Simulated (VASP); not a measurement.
# Ta (Im-3m) in VASP: relaxation of cell and atoms with PBEsol

Aim: the relaxation of cell and atoms of Ta with PBEsol.

Program: VASP 6.6.1. These are calculated values, not measurements. Logs are shortened: lines on timing, memory, paths and dates and some standing lists are left out, and cuts for length are marked.

### Step 1. The cell of the first run

The structure is cubic, space group Im-3m (No. 229). Conventional cell: a = 3.303 Å, b = 3.303 Å, c = 3.303 Å, α = 90.00°, β = 90.00°, γ = 90.00°. Within 3.8 Å of Ta (site symmetry m-3m) lie 14 Ta at 2.86 to 3.30 Å.

### Step 2. Relaxation of cell and atoms, PBEsol

The input, INCAR:

```
SYSTEM = Ta
ALGO = Normal ; EDIFF = 1E-7
EDIFFG = -0.02 ; ENCUT = 500
GGA = PS ; GGA_COMPAT = .False.
IBRION = 2 ; ISIF = 3
ISMEAR = -1 ; LASPH = .True.
LCHARG = .False. ; LREAL = .False.
LWAVE = .False. ; NELM = 120
NELMIN = 4 ; NSW = 80
PREC = Accurate ; SIGMA = 0.1
```

The input, KPOINTS:

```
k-points
0
Gamma
  11 11 11
  0 0 0
```

The input, POSCAR:

```
Ta
1.0
   -1.6512800000      1.6512800000      1.6512800000
    1.6512800000     -1.6512800000      1.6512800000
    1.6512800000      1.6512800000     -1.6512800000
Ta
1
Direct
    0.0000000000      0.0000000000      0.0000000000
```

Potentials or basis: VASP PAW PBE potentials, release 64 (Ta_pv).

The run is started by

```
> cat potpaw_PBE.64/Ta_pv/POTCAR > POTCAR
> mpirun -np 1 vasp_std > vasp.out
```

OUTCAR:

```text
SYSTEM = Ta
   EDIFF = 1E-7
   EDIFFG = -0.02
   ENCUT = 500
   GGA = PS
   IBRION = 2
   ISIF = 3
   ISMEAR = -1
   LASPH = .True.
   LREAL = .False.
   NELM = 120
   NELMIN = 4
   NSW = 80
   PREC = Accurate

 ion  position               nearest neighbor table
   1  0.000  0.000  0.000-

  LATTYP: Found a body centered cubic cell.
 ALAT       =     3.3025600000

  Lattice vectors:

 A1 = (  -1.6512800000,   1.6512800000,   1.6512800000)
 A2 = (   1.6512800000,  -1.6512800000,   1.6512800000)
 A3 = (   1.6512800000,   1.6512800000,  -1.6512800000)

Analysis of symmetry for initial positions (statically):
=====================================================================
 Subroutine PRICEL returns:
 Original cell was already a primitive cell.

 Routine SETGRP: Setting up the symmetry group for a
 body centered cubic supercell.

 Subroutine GETGRP returns: Found 48 space group operations
 (whereof 48 operations were pure point group operations)
 out of a pool of 48 trial point group operations.

The static configuration has the point symmetry O_h .

Analysis of symmetry for dynamics (positions and initial velocities):
=====================================================================
 Subroutine PRICEL returns:
 Original cell was already a primitive cell.

 Routine SETGRP: Setting up the symmetry group for a
 body centered cubic supercell.

 Subroutine GETGRP returns: Found 48 space group operations
 (whereof 48 operations were pure point group operations)
 out of a pool of 48 trial point group operations.

The dynamic configuration has the point symmetry O_h .

 Subroutine INISYM returns: Found 48 space group operations
 (whereof 48 operations are pure point group operations),
 and found     1 'primitive' translations

----------------------------------------------------------------------------------------

                                     Primitive cell

  volume of cell :      18.0104

  direct lattice vectors                    reciprocal lattice vectors
    -1.651280000  1.651280000  1.651280000     0.000000000  0.302795407  0.302795407
     1.651280000 -1.651280000  1.651280000     0.302795407  0.000000000  0.302795407
     1.651280000  1.651280000 -1.651280000     0.302795407  0.302795407  0.000000000

  length of vectors
     2.860100858  2.860100858  2.860100858     0.428217371  0.428217371  0.428217371
[... 94 lines left out ...]
   ISMEAR =    -1;   SIGMA  =   0.10  broadening in eV -4-tet -1-fermi 0-gaus
   EFERMI_NEDOS =   21; number of points for ismear=-14 and -15
   IALGO  =     38    algorithm
   IMIX   =      4    mixing-type and parameters
     AMIX     =   0.40;   BMIX     =  1.00
     AMIX_MAG =   1.60;   BMIX_MAG =  1.00
  volume/ion in A,a.u.               =      18.01       121.54
  Fermi-wavevector in a.u.,A,eV,Ry     =   1.388988  2.624806 26.249534  1.929286
  Thomas-Fermi vector in A             =   2.513061
   LORBIT       =      0    0 simple, 1 ext, 2 COOP (PROOUT), +10 PAW based schemes
   GGA     = PS    functional components
   LHFCALC =     F    Hartree Fock is set to
   AEXX    =    0.0000 exact exchange contribution
   IVDW    =     0    specifies the selected vdW correction
   LEPSILON=     F    determine dielectric tensor
   LRPA    =     F    only Hartree local field effects (RPA)
 conjugate gradient relaxation of ions
 non-spin polarized calculation
  energy-cutoff  :      500.00
  volume of cell :       18.01
 maximum number of plane-waves:       470
 NGX is ok and might be reduce to    24

--------------------------------------- Ionic step        1  -------------------------------------------

 number of electron      11.0000002 magnetization

 Free energy of the ion-electron system (eV)
  ---------------------------------------------------
  ext. energy  EPLUGINS =         0.00000000
  ---------------------------------------------------
  free energy    TOTEN  =       -12.57077048 eV

  energy without entropy =      -12.52993179  energy(sigma->0) =      -12.55035114

------------------------ aborting loop because EDIFF is reached ----------------------------------------

  FORCE on cell =-STRESS in cart. coord.  units (eV):
  Direction    XX          YY          ZZ          XY          YZ          ZX
  --------------------------------------------------------------------------------------
  -------------------------------------------------------------------------------------
  Total       -0.4273575     -0.4273575     -0.4273575      0.0000000      0.0000000      0.0000000
  in kB      -38.0171671    -38.0171671    -38.0171671      0.0000000      0.0000000      0.0000000
  external PRESSURE =     -38.0171671 kB  Pullay stress =       0.0000000 kB
[... 57 lines left out ...]
--------------------------------------- Ionic step        3  -------------------------------------------

 number of electron      11.0000002 magnetization

 Free energy of the ion-electron system (eV)
  ---------------------------------------------------
  ext. energy  EPLUGINS =         0.00000000
  ---------------------------------------------------
  free energy    TOTEN  =       -12.57482208 eV

  energy without entropy =      -12.53536620  energy(sigma->0) =      -12.55509414

 E-fermi :   5.4806     XC(G=0): -12.8235

 val. band max:        5.3746589688   @ k =  -0.4545   0.4545   0.1818
 cond. band min:       5.5440124067   @ k =   0.3636   0.1818   0.0909
 fundamental gap:      0.1693534379
 Fermi energy:         5.4805722894

 k-point     1 :       0.0000    0.0000    0.0000
  band No.  band energies     occupation
      1     -27.4763      2.00000
      2     -27.4763      2.00000
      3     -27.4763      2.00000
      4      -2.5293      2.00000
      5       6.1929      0.00161
      6       6.1929      0.00161
      7       6.1929      0.00161
      8       9.5293      0.00000
      9       9.5293      0.00000
[... 265 lines left out ...]
 k-point    24 :       0.3636    0.1818    0.0909
  band No.  band energies     occupation
      1     -28.5119      2.00000
      2     -28.0478      2.00000
      3     -27.6833      2.00000
      4       2.5855      2.00000
      5       3.8428      2.00000
      6       5.5440      0.69303
      7       9.9787      0.00000
      8      10.5684      0.00000
      9      14.7686      0.00000

 [... further k-points ...]

------------------------ aborting loop because EDIFF is reached ----------------------------------------

  FORCE on cell =-STRESS in cart. coord.  units (eV):
  Direction    XX          YY          ZZ          XY          YZ          ZX
  --------------------------------------------------------------------------------------
  -------------------------------------------------------------------------------------
  Total       -0.0062863     -0.0062863     -0.0062863      0.0000000     -0.0000000     -0.0000000
  in kB       -0.5696831     -0.5696831     -0.5696831      0.0000000     -0.0000000     -0.0000000
  external PRESSURE =      -0.5696831 kB  Pullay stress =       0.0000000 kB
[... 16 lines left out ...]
  FREE ENERGIE OF THE ION-ELECTRON SYSTEM (eV)
  ---------------------------------------------------
  free  energy   TOTEN  =       -12.5748220821 eV

  energy  without entropy=      -12.5353661987  energy(sigma->0) =      -12.55509414

 reached required accuracy - stopping structural energy minimisation
```

It took 25 s on 1 thread of Intel Xeon (Emerald Rapids), shared host; peak memory 0.15 GiB.

Results:

- Free energy: -12.5748 eV
- Relaxed volume: 17.68 Å³/atom
- Relaxed cell: a = 2.842 Å, b = 2.842 Å, c = 2.842 Å, α = 109.47°, β = 109.47°, γ = 109.47°
- Space group after relaxing (to 0.1 Å): Im-3m (No. 229)
- Energy gained by relaxing: 4.1 meV/atom
- Ionic steps: 3
- Pressure after relaxing: -0.1 GPa
- Band gap on the k mesh: zero (an odd number of electrons rules out a gap without spin polarisation)

Step by step:
```csv
step,energy change (eV),largest force (eV/Å),pressure (GPa),volume (Å³)
1,0.0000,0.0000,-3.80,18.01
2,0.0187,0.0000,10.05,16.92
3,-0.0041,0.0000,-0.06,17.68
```

Final structure:
```
Ta
1.0
    -1.64111    1.64111    1.64111
     1.64111   -1.64111    1.64111
     1.64111    1.64111   -1.64111
Ta
1
Direct
  0.00000 0.00000 0.00000
```

Levels at points of the mesh, in eV from the Fermi level:
```csv
k point,band 2,band 3,band 4,band 5,band 6,band 7,band 8,band 9
"(0.00, 0.00, 0.00)",-32.96,-32.96,-8.01,0.71,0.71,0.71,4.05,4.05
```

Caveat: the PAW data sets were made with another functional, which shifts forces and pressure a little; spin-orbit coupling is left out, which moves the levels of the heavy elements.

The gap in the log of VASP goes by the Fermi energy; the results here count the filled bands.